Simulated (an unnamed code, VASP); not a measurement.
**Two plane-wave programs on MgSe**

```xyz
2
Lattice="0.0000 2.9689 2.9689 2.9689 0.0000 2.9689 2.9689 2.9689 0.0000" Properties=species:S:1:pos:R:3 pbc="T T T"
Mg    0.0000    0.0000    0.0000
Se    1.4845    1.4845    1.4845
```

Alike in both runs: functional PBEsol; k mesh 8 × 8 × 8; occupations gaussian, width 0.02 eV; no spin polarisation.

The unnamed code relaxed the structure, and its values are those at the end. VASP's run is a single point on that final structure, the one shown.

|  | VASP | unnamed code |
| --- | --- | --- |
| version | VASP 6.6.1 | unnamed code |
| potentials or method | VASP PAW PBE potentials, release 64 (Mg, Se), cutoff 600 eV | scalar-relativistic, plane waves, PAW |
| valence electrons in the cell | 8 | 26 |

```tsv
	VASP	unnamed code	unnamed code less VASP
gap on the k mesh at the Fermi level (eV)	2.52	2.52	-0.003
least direct gap on the mesh (eV)	2.52	2.52	-0.003
pressure (GPa)	0.0	0.0	0.00
```

VASP's potentials were made for PBE, not for PBEsol. VASP's potentials hold 8 valence electrons a cell and the unnamed code's 26, so a difference there can come from the potentials and not from the codes.

Time and hardware:

- unnamed code: 6 s of wall time on 4 threads of an Intel Xeon at 2.5 GHz (Skylake/Cascade Lake), started by `dft run input.yaml --threads 4 --pin off --max-ram 8192MiB --backend cpu --events-out ev --progress --plain --runs-dir out`.

Each run was timed once on a shared host, so it is rough. The unnamed code's time covers its whole relaxation, of 2 steps. The unnamed code was a development build.
